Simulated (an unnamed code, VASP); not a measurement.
## Si in VASP and in the unnamed code

```xyz
10
Lattice="6.4093 0.0000 0.0000 0.0000 6.4093 0.0000 0.0000 0.0000 5.2751" Properties=species:S:1:pos:R:3 pbc="T T T"
Si    0.2887    4.8804    1.7808
Si    6.1207    1.5289    1.7808
Si    4.7336    3.4933    1.7808
Si    1.6757    2.9160    1.7808
Si    2.9160    1.6757    3.4943
Si    3.4933    4.7336    3.4943
Si    4.8804    0.2887    3.4943
Si    1.5289    6.1207    3.4943
Si    0.0000    0.0000    0.0000
Si    3.2047    3.2047    0.0000
```

Alike in both runs: functional PBE; k mesh 4 × 4 × 4; occupations gaussian, width 0.1 eV; no spin polarisation.

The unnamed code relaxed the structure, and its values are those at the end. VASP's run is a single point on that final structure, the one shown.

```csv
,VASP,unnamed code
version,VASP 6.6.1,unnamed code
potentials or method,"VASP PAW PBE potentials, release 64 (Si)","scalar-relativistic, plane waves, PAW"
plane-wave cutoff (eV),520,420
valence electrons in the cell,40,40
```

|  | VASP | unnamed code | unnamed code less VASP |
| --- | --- | --- | --- |
| gap on the k mesh at the Fermi level (eV) | none | none | - |
| pressure (GPa) | 0.0 | 0.0 | +0.06 |
| rms of the force components (eV/Å) | 0.006 | 0.006 | +0.0004 |

A gap of «none» marks a metal or a gap that the smearing closes.

Run times:

- unnamed code: 98 s of wall time on 1 thread of an Arm Neoverse V1, started by `dft run input.yaml --threads 1 --pin off --max-ram 2560MiB --backend cpu --events-out ev --progress --plain --runs-dir out`.

Each run was timed once on a host shared with other jobs, which can slow it. The unnamed code's time covers its whole relaxation, of 10 steps. The unnamed code was a development build. These times show the scale of the cost.
